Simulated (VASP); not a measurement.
A run of VASP 6.6.1:

File INCAR:

```
SYSTEM = K5Rb3Cl8
PREC = Accurate
ENCUT = 500
EDIFF = 1E-6
ISMEAR = -1
SIGMA = 0.05
LREAL = .FALSE.
LASPH = .TRUE.
NELM = 200
ALGO = Normal
ISIF = 2
LWAVE = .FALSE.
LCHARG = .TRUE.
ISPIN = 2
MAGMOM = 0.5 0.5 0.5 0.5 0.5 0.5 0.5 0.5 0.5 0.5 0.5 0.5 0.5 0.5 0.5 0.5
LORBIT = 11
GGA = PS
LELF = .TRUE.
LVHAR = .TRUE.
NBANDS = 82
GGA_COMPAT = .FALSE.
```

The input KPOINTS:

```
Automatic mesh
0
Gamma
  2 2 2
  0.5 0.5 0.5
```

POSCAR

```
K5Rb3Cl8
1.0
    0.0000000000      6.3587640000      6.3587640000
    6.3587640000      0.0000000000      6.3587640000
    6.3587640000      6.3587640000      0.0000000000
Cl K Rb
8 5 3
Direct
    0.7431930000      0.2517450000      0.2569510000
    0.2420380000      0.7522640000      0.7456160000
    0.2432480000      0.7551090000      0.2632670000
    0.7484130000      0.2499290000      0.7521300000
    0.2490500000      0.2507990000      0.7506000000
    0.7511940000      0.7534370000      0.2497930000
    0.2404230000      0.2561560000      0.2538630000
    0.7568770000      0.7585370000      0.7399230000
    0.9996780000      0.0087980000      0.0009270000
    0.5027490000      0.4930030000      0.5021450000
    0.5035980000      0.4957240000      0.0041730000
    0.4957880000      0.0073100000      0.9999760000
    0.0026600000      0.5085110000      0.4839940000
    0.0045700000      0.9947040000      0.4933380000
    0.0069200000      0.4912130000      0.0059410000
    0.4877240000      0.9985120000      0.5102720000
```

Potentials or basis: VASP PAW PBE potentials, release 64 (Cl, K_sv, Rb_sv).

Launch:

```console
$ cat potpaw_PBE.64/Cl/POTCAR potpaw_PBE.64/K_sv/POTCAR potpaw_PBE.64/Rb_sv/POTCAR > POTCAR
$ mpirun -np 1 vasp_std > vasp.out
```

Hardware: 1 thread of Intel(R) Xeon(R) Platinum 8559C (Emerald Rapids), with other jobs on the host.

**Question.** Estimate the wall time of this run.

**Answer.** It took 38 min on 1 thread of Intel(R) Xeon(R) Platinum 8559C (Emerald Rapids), on a shared host, peak memory 1.5 GiB. Counts: scf iterations 17, k points 16.
